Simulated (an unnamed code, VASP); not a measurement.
**KScAuC6N6: VASP beside the unnamed code**

```xyz
15
Lattice="0.0000 5.7965 5.7965 5.7965 0.0000 5.7965 5.7965 5.7965 0.0000" Properties=species:S:1:pos:R:3 pbc="T T T"
K     2.8983    2.8983    2.8983
Sc    0.0000    0.0000    0.0000
C     2.3142    5.7965    5.7965
C     5.7965    9.2789    5.7965
C     5.7965    5.7965    9.2789
C     9.2789    5.7965    5.7965
C     5.7965    2.3142    5.7965
C     5.7965    5.7965    2.3142
Au    5.7965    5.7965    5.7965
N     3.4824    5.7965    5.7965
N     5.7965    8.1106    5.7965
N     5.7965    5.7965    8.1106
N     8.1106    5.7965    5.7965
N     5.7965    3.4824    5.7965
N     5.7965    5.7965    3.4824
```

Alike in both runs: task single point; functional PBE; k mesh 6 × 6 × 6; occupations gaussian, width 0.1 eV; collinear spin.

```csv
,VASP,unnamed code
version,VASP 6.6.1,unnamed code
potentials or method,"VASP PAW PBE potentials, release 64 (K_sv, Sc_sv, C, Au, N)","scalar-relativistic, plane waves, PAW"
plane-wave cutoff (eV),600,420
valence electrons in the cell,85,93
```

VASP gave:

| Quantity | Value |
| --- | --- |
| gap on the k mesh at the Fermi level (eV) | none |
| pressure (GPa) | 0.3 |
| rms of the force components (eV/Å) | 0.198 |
| net moment per atom (μB) | 0.07 |
| size of the moment on the site where the two differ most (μB) | 0.60 |

Question: Estimate the unnamed code's values.

Answer: gap on the k mesh at the Fermi level (eV): none; pressure (GPa): 0.0; rms of the force components (eV/Å): 0.002; net moment per atom (μB): 0.07; size of the moment on the site where the two differ most (μB): 0.57.

Site moments also hang on the region over which each program counts them. Atom by atom the forces differ by 0.197 eV/Å (rms over components). A gap of «none» marks a metal or a gap that the smearing closes. One of these differences is far larger than is usual between the two programs; its cause wasn't traced. VASP's potentials hold 85 valence electrons a cell and the unnamed code's 93, so a difference there can come from the potentials and not from the codes. The unnamed code's warnings: xc potential rough in thin density.

Spin-orbit coupling is off throughout. Noted on VASP's run: the standard files for N, O and F lose accuracy on very short bonds.

Time and hardware:

|  | VASP | unnamed code |
| --- | --- | --- |
| wall time | not given | 142 s |
| run on | 4 cores (one MPI rank each) | 1 thread |
| processor | Intel Xeon Platinum 8259CL (Skylake/Cascade Lake) | AMD EPYC 9R45 (Zen 5) |
| launch command | `mpirun -np 4 vasp_std > vasp.out` | `dft run input.yaml --threads 1 --pin off --max-ram 2560MiB --backend cpu --events-out ev --progress --plain --runs-dir out` |

Each time is that of a single run on a shared host, so it is rough. A run may also have computed things that aren't shown. The unnamed code was a development build. These times show the scale of the cost.
